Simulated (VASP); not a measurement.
# Ag2BrCl (R-3m) in VASP: single point with PBEsol

Aim: the single point of Ag2BrCl with PBEsol.

Program: VASP 6.6.1. These are calculated values, not measurements. Logs are shortened: lines on timing, memory, paths and dates and some standing lists are left out, and cuts for length are marked.

### 1 The cell of the first run

The structure is trigonal, space group R-3m (No. 166). Conventional cell: a = 4.006 Å, b = 4.006 Å, c = 19.624 Å, α = 90.00°, β = 90.00°, γ = 120.00°. Within 3.7 Å of Ag (site symmetry 3m) lie 3 Br at 2.83 Å and 3 Cl at 2.83 Å. Br (site symmetry -3m) has 6 Ag at 2.83 Å within 3.7 Å. Within 3.7 Å of Cl (site symmetry -3m) lie 6 Ag at 2.83 Å.

### 2 Single point, PBEsol

File INCAR:

```
PREC     = Accurate       # precision mode
ENCUT    = 500            # plane-wave cutoff, eV
EDIFF    = 1E-6           # SCF threshold, eV
ISMEAR   = 0              # smearing method
SIGMA    = 0.1            # smearing width, eV
LREAL    = False          # projectors in reciprocal space
LASPH    = True           # aspherical terms in the spheres
NELM     = 120            # most SCF steps
ALGO     = Normal         # electronic algorithm
ISIF     = 2              # what is computed and relaxed
LWAVE    = False          # write WAVECAR
LCHARG   = False          # write CHGCAR
GGA      = PS             # functional
NBANDS   = 26             # bands
GGA_COMPAT= False
```

File KPOINTS:

```
Automatic mesh
0
Gamma
  6 6 6
```

File POSCAR:

```
Ag2BrCl
1.0
    0.0000000000     -2.8324162400     -2.8324162400
   -2.8324162400      0.0000000000     -2.8324162400
    2.8324162400      2.8324162400     -5.6648324800
Ag Br Cl
2 1 1
Direct
    0.5000000000      0.5000000000      0.5000000000
    0.0000000000      0.0000000000      0.0000000000
    0.7500000000      0.7500000000      0.7500000000
    0.2500000000      0.2500000000      0.2500000000
```

Potentials or basis: VASP PAW PBE potentials, release 64 (Ag, Br, Cl).

Started as:

```bash
> cat potpaw_PBE.64/Ag/POTCAR potpaw_PBE.64/Br/POTCAR potpaw_PBE.64/Cl/POTCAR > POTCAR
> mpirun -np 1 vasp_std > vasp.out
```

OUTCAR:

```text
PREC = Accurate
   ENCUT = 500
   EDIFF = 1E-6
   ISMEAR = 0
   LREAL = False
   LASPH = True
   NELM = 120
   ISIF = 2
   GGA = PS

 ion  position               nearest neighbor table
   1  0.500  0.500  0.500-   4 2.83   4 2.83   3 2.83   4 2.83   3 2.83   3 2.83
   2  0.000  0.000  0.000-   3 2.83   3 2.83   3 2.83   4 2.83   4 2.83   4 2.83
   3  0.750  0.750  0.750-   1 2.83   1 2.83   1 2.83   2 2.83   2 2.83   2 2.83
   4  0.250  0.250  0.250-   2 2.83   2 2.83   1 2.83   2 2.83   1 2.83   1 2.83

  LATTYP: Found a trigonal (rhomboedric) cell.
 ALAT       =     6.9379745272
 COS(alpha) =     0.8333333333

  Lattice vectors:

 A1 = (   2.8324162400,   5.6648324800,  -2.8324162400)
 A2 = (   5.6648324800,   2.8324162400,  -2.8324162400)
 A3 = (   2.8324162400,   2.8324162400,  -5.6648324800)

Analysis of symmetry for initial positions (statically):
=====================================================================
 Subroutine PRICEL returns:
 Original cell was already a primitive cell.

 Routine SETGRP: Setting up the symmetry group for a
 trigonal (rhombohedral) supercell.

 Subroutine GETGRP returns: Found 12 space group operations
 (whereof  6 operations were pure point group operations)
 out of a pool of 12 trial point group operations.

The static configuration has the point symmetry C_3v.
 The point group associated with its full space group is D_3d.

Analysis of symmetry for dynamics (positions and initial velocities):
=====================================================================
 Subroutine PRICEL returns:
 Original cell was already a primitive cell.

 Routine SETGRP: Setting up the symmetry group for a
 trigonal (rhombohedral) supercell.

 Subroutine GETGRP returns: Found 12 space group operations
 (whereof  6 operations were pure point group operations)
 out of a pool of 12 trial point group operations.

The dynamic configuration has the point symmetry C_3v.
 The point group associated with its full space group is D_3d.

 Subroutine INISYM returns: Found 12 space group operations
 (whereof  6 operations are pure point group operations),
 and found     1 'primitive' translations

----------------------------------------------------------------------------------------

                                     Primitive cell
[... 92 lines left out ...]
   LASPH  =      T    aspherical Exc in radial PAW
   ENCUT  =  500.0 eV  36.75 Ry    6.06 a.u.   7.30  7.30 12.65*2*pi/ulx,y,z
   NELM   =    120;   NELMIN=  2; NELMDL= -5     # of ELM steps
   EDIFF  = 0.1E-05   stopping-criterion for ELM
   LREAL  =      F    real-space projection
   EDIFFG = 0.1E-04   stopping-criterion for IOM
   NSW    =      0    number of steps for IOM
   IBRION =     -1    ionic relax: 0-MD 1-quasi-New 2-CG
   NFREE  =      0    steps in history (QN), initial steepest desc. (CG)
   ISIF   =      2    stress and relaxation
   ISYM   =      2    0-nonsym 1-usesym 2-fastsym
   POTIM  = 0.5000    time-step for ionic-motion
   TEBEG  =    0.0;   TEEND  =   0.0 temperature during run
   PSTRESS=    0.0 pullay stress
   NELECT =      36.0000    total number of electrons
   NUPDOWN=      -1.0000    fix difference up-down
   EMIN   =  10.00;   EMAX   =-10.00  energy-range for DOS
   EFERMI =   0.00;   METHOD = LEGACY
   ISMEAR =     0;   SIGMA  =   0.10  broadening in eV -4-tet -1-fermi 0-gaus
   EFERMI_NEDOS =   21; number of points for ismear=-14 and -15
   IALGO  =     38    algorithm
   IMIX   =      4    mixing-type and parameters
     AMIX     =   0.40;   BMIX     =  1.00
     AMIX_MAG =   1.60;   BMIX_MAG =  1.00
  volume/ion in A,a.u.               =      22.72       153.34
  Fermi-wavevector in a.u.,A,eV,Ry     =   1.202261  2.271943 19.666274  1.445430
  Thomas-Fermi vector in A             =   2.338047
   LORBIT       =      0    0 simple, 1 ext, 2 COOP (PROOUT), +10 PAW based schemes
   GGA     = PS    functional components
   LHFCALC =     F    Hartree Fock is set to
   AEXX    =    0.0000 exact exchange contribution
   IVDW    =     0    specifies the selected vdW correction
   LEPSILON=     F    determine dielectric tensor
   LRPA    =     F    only Hartree local field effects (RPA)
 non-spin polarized calculation
 Gauss-broadening in eV      SIGMA  =   0.10
  energy-cutoff  :      500.00
  volume of cell :       90.89
 maximum number of plane-waves:      2334
 NGX is ok and might be reduce to    30

 number of electron      35.9999991 magnetization

 Free energy of the ion-electron system (eV)
  ---------------------------------------------------
  ext. energy  EPLUGINS =         0.00000000
  ---------------------------------------------------
  free energy    TOTEN  =       -11.69435660 eV

  energy without entropy =      -11.69435647  energy(sigma->0) =      -11.69435653

 E-fermi :   3.7998     XC(G=0): -10.0907

 val. band max:        3.4958481750   @ k =   0.0000   0.0000   0.0000
 cond. band min:       4.0880972713   @ k =   0.0000   0.0000   0.0000
 fundamental gap:      0.5922490963
 Fermi energy:         3.7997795092

 k-point     1 :       0.0000    0.0000    0.0000
  band No.  band energies     occupation
      1     -11.6000      2.00000
      2     -11.1284      2.00000
      3      -1.7737      2.00000
      4      -0.6580      2.00000
      5      -0.6580      2.00000
      6       0.8459      2.00000
[... 685 lines left out ...]
     25      11.4686      0.00000
     26      13.6273      0.00000

 [... further k-points ...]

------------------------ aborting loop because EDIFF is reached ----------------------------------------

  FORCE on cell =-STRESS in cart. coord.  units (eV):
  Direction    XX          YY          ZZ          XY          YZ          ZX
  --------------------------------------------------------------------------------------
  -------------------------------------------------------------------------------------
  Total       -1.3872773     -1.3872773     -1.3872773     -0.0175764      0.0175764      0.0175764
  in kB      -24.4535915    -24.4535915    -24.4535915     -0.3098202      0.3098202      0.3098202
  external PRESSURE =     -24.4535915 kB  Pullay stress =       0.0000000 kB

 VOLUME and BASIS-vectors are now :
 -----------------------------------------------------------------------------
  energy-cutoff  :      500.00
  volume of cell :       90.89
      direct lattice vectors                 reciprocal lattice vectors
     0.000000000 -2.832416240 -2.832416240     0.088263863 -0.264791590 -0.088263863
    -2.832416240  0.000000000 -2.832416240    -0.264791590  0.088263863 -0.088263863
     2.832416240  2.832416240 -5.664832480     0.088263863  0.088263863 -0.088263863

 POSITION                                       TOTAL-FORCE (eV/Angst)
 -----------------------------------------------------------------------------------
      0.00000      0.00000     -5.66483        -0.112583     -0.112583      0.112583
      0.00000      0.00000      0.00000         0.112583      0.112583     -0.112583
      0.00000      0.00000     -8.49725         0.000000      0.000000      0.000000
      0.00000      0.00000     -2.83242        -0.000000      0.000000     -0.000000
 -----------------------------------------------------------------------------------
    total drift:                               -0.000000      0.000000     -0.000000

  FREE ENERGIE OF THE ION-ELECTRON SYSTEM (eV)
  ---------------------------------------------------
  free  energy   TOTEN  =       -11.6943565991 eV

  energy  without entropy=      -11.6943564660  energy(sigma->0) =      -11.69435653
```

Wall time 61 s (1 thread of Intel Xeon 8481C, shared host); peak memory 0.25 GiB.

What came out:

* Free energy: -11.6944 eV
* Pressure: -2.4 GPa
* Largest force: 0.195 eV/Å
* Band gap on the k mesh: 0.59 eV

Forces on the atoms (eV/Å):
```
Ag  -0.113 -0.113  0.113
Ag   0.113  0.113 -0.113
Br   0.000  0.000  0.000
Cl   0.000  0.000  0.000
```

Levels at points of the mesh, in eV from the valence-band top:
```
           k point  band 15  band 16  band 17  band 18  band 19  band 20  band 21  band 22
(0.00, 0.00, 0.00)    -2.14    -1.97     0.00     0.00     0.59     3.79     6.42     7.06
(0.50, 0.00, 0.00)    -1.29    -1.25    -1.13    -0.88     3.27     3.82     5.89     6.57
(0.50, 0.50, 0.00)    -2.12    -1.99    -0.05    -0.03     1.82     3.78     6.32     7.03
(0.00, 0.00, 0.50)    -1.06    -1.06    -0.56    -0.56     2.61     2.86     7.02     7.57
```

Caveat: semilocal functionals underestimate gaps, and a narrow one can read as zero; the PAW data sets were made with another functional, which shifts forces and pressure a little.
